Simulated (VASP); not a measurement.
CuO:

```xyz
4
Lattice="2.3574 -1.7226 0.0000 2.3574 1.7226 0.0000 -0.8557 0.0000 5.0914" Properties=species:S:1:pos:R:3 pbc="T T T"
Cu    0.7509   -0.8613    2.5457
Cu    1.1787    0.8613    0.0000
O     1.7156    0.2811    3.8185
O     2.1434   -0.2811    1.2728
```

Base run:

```yaml
Program: VASP 6.6.1
Functional: revPBE
Potentials_or_basis: VASP PAW PBE potentials, release 64 (Cu_sv_GW, O)
Cutoff: 820 eV
k_mesh: 10 × 10 × 5
Occupations: fermi-dirac, width 0.05 eV
Spin: no spin polarisation
```

Its results: band gap on the k mesh zero (bands 25 and 26 overlap by 0.59 eV); pressure 5.3 GPa; largest force 0.267 eV/Å.

**Question.** The run is repeated on the same cell with these changes: functional from revPBE to RPBE; dispersion from none to D3(BJ). What comes out?

**Answer.** Band gap on the k mesh zero (bands 25 and 26 overlap by 0.59 eV); pressure -15.6 GPa; largest force 0.194 eV/Å.

Several settings changed at once.

Caveats: the PAW data sets were made with another functional, which shifts forces and pressure a little; semilocal functionals often make such compounds metallic where correlation or magnetic order opens a gap, which also shifts bond lengths; the cell stands under pressure (at least some runs); the cell stands under tension (at least some runs); the dispersion term is far too large for a dense solid, which distorts pressure and volume (at least some runs).

Wall time of the runs with 4 atoms in the input: RPBE+D3(BJ) single point, 6 min on one MPI rank of Intel Xeon Platinum 8488C (Sapphire Rapids); revPBE single point, 6.2 min on one MPI rank of Intel Xeon Platinum 8259CL (Skylake/Cascade Lake). Launch command: `mpirun -np 1 vasp_std > vasp.out`. This isn't a like-for-like benchmark. The hosts were shared with other jobs, which can slow a run.
